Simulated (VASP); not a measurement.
Wanted: the native input for a VASP 6.6.1 run.

```yaml
Task: single point
Functional: r2SCAN
Potentials_or_basis: VASP PAW PBE potentials, release 64 (Mg, Se)
Cutoff: 660 eV
k_mesh: 8 × 8 × 8
Occupations: gaussian, width 0.01 eV
Spin: no spin polarisation
Dipole_correction: no
Further_INCAR_settings: ALGO = Normal; EDIFF = 1e-06; NBANDS = 11
```

The system is MgSe.

```
Mg Se
1.0
     0.00000    2.97354    2.85460
     2.97354    0.00000    2.85460
     2.97354    2.97354    0.00000
Mg Se
1 1
Direct
  0.00000 0.00000 0.00000
  0.25000 0.25000 0.25000
```

This cell differs from its parent crystal: uniaxial z strain -4.0%.

The input as run:

POSCAR

```
MgSe
1.0
    0.0000000000      2.9735414862      2.8545998268
    2.9735414862      0.0000000000      2.8545998268
    2.9735414862      2.9735414862      0.0000000000
Mg Se
1 1
Direct
    0.0000000000      0.0000000000      0.0000000000
    0.2500000000      0.2500000000      0.2500000000
```

INCAR.step1

```
SYSTEM = MgSe
PREC     = Accurate       ! precision mode
ENCUT    = 660            ! plane-wave cutoff, eV
ISMEAR   = 0              ! smearing method
SIGMA    = 0.01           ! smearing width, eV
LREAL    = .False.        ! projectors in reciprocal space
LASPH    = .True.         ! aspherical terms in the spheres
NELM     = 120            ! most SCF steps
NBANDS   = 11             ! bands
GGA      = PE             ! functional
ALGO     = Normal         ! electronic algorithm
EDIFF    = 1E-5           ! SCF threshold, eV
LWAVE    = .True.         ! write WAVECAR
LCHARG   = .False.        ! write CHGCAR
GGA_COMPAT= .False.
```

INCAR.step2

```
SYSTEM = MgSe
PREC     = Accurate       ! precision mode
ENCUT    = 660            ! plane-wave cutoff, eV
EDIFF    = 1E-6           ! SCF threshold, eV
ISMEAR   = 0              ! smearing method
SIGMA    = 0.01           ! smearing width, eV
LREAL    = .False.        ! projectors in reciprocal space
LASPH    = .True.         ! aspherical terms in the spheres
NELM     = 120            ! most SCF steps
ALGO     = Normal         ! electronic algorithm
ISIF     = 2              ! what is computed and relaxed
LWAVE    = .False.        ! write WAVECAR
LCHARG   = .False.        ! write CHGCAR
METAGGA  = R2SCAN         ! meta-GGA
LMIXTAU  = .True.       
NBANDS   = 11             ! bands
ISTART   = 1            
GGA_COMPAT= .False.
```

KPOINTS

```
regular mesh
0
Gamma
  8 8 8
  0 0 0
```

Potentials or basis: VASP PAW PBE potentials, release 64 (Mg, Se).

The run is started by

```sh
$ cat potpaw_PBE.64/Mg/POTCAR potpaw_PBE.64/Se/POTCAR > POTCAR
$ cp INCAR.step1 INCAR
$ mpirun -np 1 vasp_std > vasp.out
$ cp INCAR.step2 INCAR
$ mpirun -np 1 vasp_std > vasp.out
```

It gave:

```
Pressure               : 1.9 GPa
Band gap on the k mesh : 3.43 eV
```

Caveat: the cell differs from its parent crystal (uniaxial z strain -4.0%); the PAW data sets were made with another functional, which shifts forces and pressure a little.

Run time: 79 s on 1 thread of Intel(R) Xeon(R) 6975P-C (Granite Rapids), with other jobs on the host, peak memory 0.24 GiB.
